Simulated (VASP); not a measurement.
# Ta (Im-3m) in VASP: notebook

The runs below take Ta through relaxation of cell and atoms, single point, with LDA.

Program: VASP 6.6.1. These are calculated values, not measurements. Logs are shortened: lines on timing, memory, paths and dates and some standing lists are left out, and cuts for length are marked.

## (1) The cell of the first run

The structure is cubic, space group Im-3m (No. 229). The conventional cell has a = 3.253 Å, b = 3.253 Å, c = 3.253 Å, α = 90.00°, β = 90.00°, γ = 90.00°. Within 3.7 Å of Ta (site symmetry m-3m) lie 14 Ta at 2.82 to 3.25 Å.

## (2) Relaxation of cell and atoms, LDA

INCAR

```
PREC = Accurate
ENCUT = 500
EDIFF = 1E-7
ISMEAR = -1
SIGMA = 0.15
LREAL = F
LASPH = T
NELM = 120
ALGO = Normal
ISIF = 3
LWAVE = F
LCHARG = F
GGA = CA
IBRION = 2
NSW = 80
EDIFFG = -0.001
GGA_COMPAT = F
NELMIN = 4
```

KPOINTS

```
regular mesh
0
Gamma
  16 16 16
```

POSCAR

```
Ta
1.0
   -1.6263540842      1.6263540842      1.6263540842
    1.6263540842     -1.6263540842      1.6263540842
    1.6263540842      1.6263540842     -1.6263540842
Ta
1
Direct
    0.0000000000      0.0000000000      0.0000000000
```

Potentials or basis: VASP PAW LDA potentials, release 64 (Ta_pv).

Command:

```sh
$ cat potpaw_LDA.64/Ta_pv/POTCAR > POTCAR
$ mpirun -np 1 vasp_std > vasp.out
```

OUTCAR:

```text
PREC = Accurate
   ENCUT = 500
   EDIFF = 1E-7
   ISMEAR = -1
   LREAL = F
   LASPH = T
   NELM = 120
   ISIF = 3
   GGA = CA
   IBRION = 2
   NSW = 80
   EDIFFG = -0.001
   NELMIN = 4

 ion  position               nearest neighbor table
   1  0.000  0.000  0.000-

  LATTYP: Found a body centered cubic cell.
 ALAT       =     3.2527081684

  Lattice vectors:

 A1 = (  -1.6263540842,   1.6263540842,   1.6263540842)
 A2 = (   1.6263540842,  -1.6263540842,   1.6263540842)
 A3 = (   1.6263540842,   1.6263540842,  -1.6263540842)

Analysis of symmetry for initial positions (statically):
=====================================================================
 Subroutine PRICEL returns:
 Original cell was already a primitive cell.

 Routine SETGRP: Setting up the symmetry group for a
 body centered cubic supercell.

 Subroutine GETGRP returns: Found 48 space group operations
 (whereof 48 operations were pure point group operations)
 out of a pool of 48 trial point group operations.

The static configuration has the point symmetry O_h .

Analysis of symmetry for dynamics (positions and initial velocities):
=====================================================================
 Subroutine PRICEL returns:
 Original cell was already a primitive cell.

 Routine SETGRP: Setting up the symmetry group for a
 body centered cubic supercell.

 Subroutine GETGRP returns: Found 48 space group operations
 (whereof 48 operations were pure point group operations)
 out of a pool of 48 trial point group operations.

The dynamic configuration has the point symmetry O_h .

 Subroutine INISYM returns: Found 48 space group operations
 (whereof 48 operations are pure point group operations),
 and found     1 'primitive' translations

----------------------------------------------------------------------------------------

                                     Primitive cell

  volume of cell :      17.2070

  direct lattice vectors                    reciprocal lattice vectors
    -1.626354084  1.626354084  1.626354084     0.000000000  0.307436127  0.307436127
     1.626354084 -1.626354084  1.626354084     0.307436127  0.000000000  0.307436127
     1.626354084  1.626354084 -1.626354084     0.307436127  0.307436127  0.000000000

  length of vectors
     2.816927905  2.816927905  2.816927905     0.434780340  0.434780340  0.434780340

  position of ions in fractional coordinates (direct lattice)
     0.000000000  0.000000000  0.000000000

  ion indices of the primitive-cell ions
   primitive index   ion index
                 1           1

----------------------------------------------------------------------------------------

 KPOINTS: regular mesh

Automatic generation of k-mesh.
 Grid dimensions read from file:
 generate k-points for:   16   16   16

 Generating k-lattice:

  Cartesian coordinates                     Fractional coordinates (reciprocal lattice)
     0.000000000  0.019214758  0.019214758     0.062500000  0.000000000  0.000000000
     0.019214758  0.000000000  0.019214758     0.000000000  0.062500000  0.000000000
     0.019214758  0.019214758  0.000000000     0.000000000  0.000000000  0.062500000

  Length of vectors
     0.027173771  0.027173771  0.027173771

  Shift w.r.t. Gamma in fractional coordinates (k-lattice)
     0.000000000  0.000000000  0.000000000

 Subroutine IBZKPT returns following result:
 ===========================================

 Found    145 irreducible k-points:

 Following reciprocal coordinates:
            Coordinates               Weight
  0.000000  0.000000  0.000000      1.000000
  0.062500  0.000000  0.000000     12.000000
  0.125000  0.000000  0.000000     12.000000
  0.187500  0.000000  0.000000     12.000000
  0.250000  0.000000  0.000000     12.000000
  0.312500  0.000000  0.000000     12.000000
[... 16 lines left out ...]
  0.187500  0.187500  0.000000     24.000000
  0.250000  0.187500 -0.000000     48.000000
 [... further k-points ...]
   k-points           NKPTS =    145   k-points in BZ     NKDIM =    145   number of bands    NBANDS=      9
   number of dos      NEDOS =    301   number of ions     NIONS =      1
   total plane-waves  NPLWV =  13824
   dimension x,y,z NGX =    24 NGY =   24 NGZ =   24
   dimension x,y,z NGXF=    48 NGYF=   48 NGZF=   48
   ions per type =               1
   NGX,Y,Z   is equivalent  to a cutoff of  14.16, 14.16, 14.16 a.u.
   NGXF,Y,Z  is equivalent  to a cutoff of  28.33, 28.33, 28.33 a.u.
 SYSTEM =  unknown system
   PREC   = accura    normal or accurate (medium, high low for compatibility)
   ISTART =      0    job   : 0-new  1-cont  2-samecut
   ICHARG =      2    charge: 1-file 2-atom 10-const
   ISPIN  =      1    spin polarized calculation?
   LNONCOLLINEAR =      F non collinear calculations
   LSORBIT =      F    spin-orbit coupling
   LASPH  =      T    aspherical Exc in radial PAW
   ENCUT  =  500.0 eV  36.75 Ry    6.06 a.u.   5.14  5.14  5.14*2*pi/ulx,y,z
   NELM   =    120;   NELMIN=  4; NELMDL= -5     # of ELM steps
   EDIFF  = 0.1E-06   stopping-criterion for ELM
   LREAL  =      F    real-space projection
   EDIFFG = -.1E-02   stopping-criterion for IOM
   NSW    =     80    number of steps for IOM
   IBRION =      2    ionic relax: 0-MD 1-quasi-New 2-CG
   NFREE  =      1    steps in history (QN), initial steepest desc. (CG)
   ISIF   =      3    stress and relaxation
   ISYM   =      2    0-nonsym 1-usesym 2-fastsym
   POTIM  = 0.5000    time-step for ionic-motion
   TEBEG  =    0.0;   TEEND  =   0.0 temperature during run
   PSTRESS=    0.0 pullay stress
   NELECT =      11.0000    total number of electrons
   NUPDOWN=      -1.0000    fix difference up-down
   EMIN   =  10.00;   EMAX   =-10.00  energy-range for DOS
   EFERMI =   0.00;   METHOD = LEGACY
   ISMEAR =    -1;   SIGMA  =   0.15  broadening in eV -4-tet -1-fermi 0-gaus
   EFERMI_NEDOS =   21; number of points for ismear=-14 and -15
   IALGO  =     38    algorithm
   IMIX   =      4    mixing-type and parameters
     AMIX     =   0.40;   BMIX     =  1.00
     AMIX_MAG =   1.60;   BMIX_MAG =  1.00
  volume/ion in A,a.u.               =      17.21       116.12
  Fermi-wavevector in a.u.,A,eV,Ry     =   1.410275  2.665034 27.060314  1.988877
  Thomas-Fermi vector in A             =   2.532246
   LORBIT       =      0    0 simple, 1 ext, 2 COOP (PROOUT), +10 PAW based schemes
   GGA     = CA    functional components
   LHFCALC =     F    Hartree Fock is set to
   AEXX    =    0.0000 exact exchange contribution
   IVDW    =     0    specifies the selected vdW correction
   LEPSILON=     F    determine dielectric tensor
   LRPA    =     F    only Hartree local field effects (RPA)
 conjugate gradient relaxation of ions
 non-spin polarized calculation
  energy-cutoff  :      500.00
  volume of cell :       17.21
 maximum number of plane-waves:       466
 NGX is ok and might be reduce to    24

--------------------------------------- Ionic step        1  -------------------------------------------

 number of electron      10.9999999 magnetization

 Free energy of the ion-electron system (eV)
  ---------------------------------------------------
  ext. energy  EPLUGINS =         0.00000000
  ---------------------------------------------------
  free energy    TOTEN  =       -12.87332089 eV

  energy without entropy =      -12.77993012  energy(sigma->0) =      -12.82662550

------------------------ aborting loop because EDIFF is reached ----------------------------------------

  FORCE on cell =-STRESS in cart. coord.  units (eV):
  Direction    XX          YY          ZZ          XY          YZ          ZX
  --------------------------------------------------------------------------------------
  -------------------------------------------------------------------------------------
  Total        0.1532017      0.1532017      0.1532017     -0.0000000     -0.0000000      0.0000000
  in kB       14.2649043     14.2649043     14.2649043     -0.0000000     -0.0000000      0.0000000
  external PRESSURE =      14.2649043 kB  Pullay stress =       0.0000000 kB
[... 55 lines left out ...]
  energy  without entropy=      -12.7756044971  energy(sigma->0) =      -12.82332120

--------------------------------------- Ionic step        3  -------------------------------------------

 number of electron      11.0000000 magnetization

 Free energy of the ion-electron system (eV)
  ---------------------------------------------------
  ext. energy  EPLUGINS =         0.00000000
  ---------------------------------------------------
  free energy    TOTEN  =       -12.87382294 eV

  energy without entropy =      -12.77980937  energy(sigma->0) =      -12.82681615

 E-fermi :   5.7572     XC(G=0): -12.9951

 val. band max:        5.7483415054   @ k =   0.3125   0.0625   0.0000
 cond. band min:       5.7724459596   @ k =   0.3125   0.1250   0.1250
 fundamental gap:      0.0241044541
 Fermi energy:         5.7571864906

 k-point     1 :       0.0000    0.0000    0.0000
  band No.  band energies     occupation
      1     -27.0120      2.00000
      2     -27.0120      2.00000
      3     -27.0120      2.00000
      4      -2.2599      2.00000
      5       6.3992      0.02730
      6       6.3992      0.02730
      7       6.3992      0.02730
      8       9.7978      0.00000
      9       9.7978      0.00000
[... 265 lines left out ...]
 k-point    24 :       0.2500    0.1875   -0.0000
  band No.  band energies     occupation
      1     -28.0833      2.00000
      2     -27.4557      2.00000
      3     -27.1304      2.00000
      4       2.0146      2.00000
      5       4.3772      1.99980
      6       5.1221      1.97142
      7       9.1297      0.00000
      8      10.7109      0.00000
      9      12.7768      0.00000

 [... further k-points ...]
[... 5 lines left out ...]
  --------------------------------------------------------------------------------------
  -------------------------------------------------------------------------------------
  Total       -0.0007055     -0.0007055     -0.0007055      0.0000000      0.0000000      0.0000000
  in kB       -0.0652624     -0.0652624     -0.0652624      0.0000000      0.0000000      0.0000000
  external PRESSURE =      -0.0652624 kB  Pullay stress =       0.0000000 kB
[... 16 lines left out ...]
  FREE ENERGIE OF THE ION-ELECTRON SYSTEM (eV)
  ---------------------------------------------------
  free  energy   TOTEN  =       -12.8738229389 eV

  energy  without entropy=      -12.7798093675  energy(sigma->0) =      -12.82681615

 reached required accuracy - stopping structural energy minimisation
```

Run time: 26 s. Hardware: 1 thread of Intel Xeon (Emerald Rapids), shared host; peak memory 0.15 GiB.

What came out:

| Property | Result |
| --- | --- |
| Free energy | -12.8738 eV |
| Relaxed volume | 17.32 Å³/atom |
| Relaxed cell | a = 2.823 Å, b = 2.823 Å, c = 2.823 Å, α = 109.47°, β = 109.47°, γ = 109.47° |
| Space group after relaxing (to 0.1 Å) | Im-3m (No. 229) |
| Energy gained by relaxing | 0.5 meV/atom |
| Ionic steps | 3 |
| Pressure after relaxing | 0.0 GPa |
| Band gap on the k mesh | zero (an odd number of electrons rules out a gap without spin polarisation) |

The path:
```
step  energy change (eV)  largest force (eV/Å)  pressure (GPa)  volume (Å³)
   1              0.0000                0.0000            1.43        17.21
   2              0.0023                0.0000           -3.25        17.59
   3             -0.0005                0.0000           -0.01        17.32
```

Final structure:
```
Ta
1.0
    -1.62993    1.62993    1.62993
     1.62993   -1.62993    1.62993
     1.62993    1.62993   -1.62993
Ta
1
Direct
  0.00000 0.00000 0.00000
```

Levels at points of the mesh, in eV from the Fermi level:
```csv
k point,band 3,band 4,band 5,band 6,band 7,band 8,band 9
"(0.00, 0.00, 0.00)",-32.77,-8.02,0.64,0.64,0.64,4.04,4.04
"(0.50, 0.00, 0.00)",-32.78,-4.58,-1.73,1.90,3.95,5.01,8.11
"(0.50, 0.50, 0.50)",-33.71,-4.09,-4.09,7.08,7.08,7.08,9.09
```

Caveat: spin-orbit coupling is left out, which moves the levels of the heavy elements.

## (3) Single point, LDA

This run uses another cell than the first one, of 17.25 Å³/atom.

INCAR

```
SYSTEM = Ta
ALGO     = Normal         ! electronic algorithm
EDIFF    = 1E-6           ! SCF threshold, eV
ENCUT    = 500            ! plane-wave cutoff, eV
GGA      = CA             ! functional
GGA_COMPAT= .False.      
ISIF     = 2              ! what is computed and relaxed
ISMEAR   = -1             ! smearing method
LASPH    = .True.         ! aspherical terms in the spheres
LCHARG   = .False.        ! write CHGCAR
LREAL    = .False.        ! projectors in reciprocal space
LWAVE    = .False.        ! write WAVECAR
NBANDS   = 12             ! bands
NELM     = 120            ! most SCF steps
PREC     = Accurate       ! precision mode
SIGMA    = 0.15           ! smearing width, eV
```

KPOINTS

```
k-points
0
Gamma
  16 16 16
  0 0 0
```

POSCAR

```
Ta
1.0
   -1.6278024049      1.6278024049      1.6278024049
    1.6278024049     -1.6278024049      1.6278024049
    1.6278024049      1.6278024049     -1.6278024049
Ta
1
Direct
    0.0000000000      0.0000000000      0.0000000000
```

Potentials or basis: VASP PAW LDA potentials, release 64 (Ta_pv).

Command:

```sh
$ cat potpaw_LDA.64/Ta_pv/POTCAR > POTCAR
$ mpirun -np 1 vasp_std > vasp.out
```

It took 14 s on 1 thread of Intel Xeon 8481C, shared host; peak memory 0.15 GiB.

It converged, with:

- Free energy: -12.8737 eV
- Pressure: 0.8 GPa
- Band gap on the k mesh: zero (an odd number of electrons rules out a gap without spin polarisation)

Levels at points of the mesh, in eV from the Fermi level:
```tsv
k point	band 2	band 3	band 4	band 5	band 6	band 7	band 8	band 9	band 10	band 11
(0.00, 0.00, 0.00)	-32.75	-32.75	-8.03	0.64	0.64	0.64	4.05	4.05	13.81	15.25
(0.50, 0.00, 0.00)	-33.20	-32.76	-4.60	-1.74	1.92	3.97	5.03	8.15	12.20	12.38
(0.50, 0.50, 0.50)	-33.71	-33.71	-4.11	-4.11	7.12	7.12	7.12	9.12	9.12	9.12
```

Caveat: spin-orbit coupling is left out, which moves the levels of the heavy elements.

The gap in the log of VASP goes by the Fermi energy; the results here count the filled bands.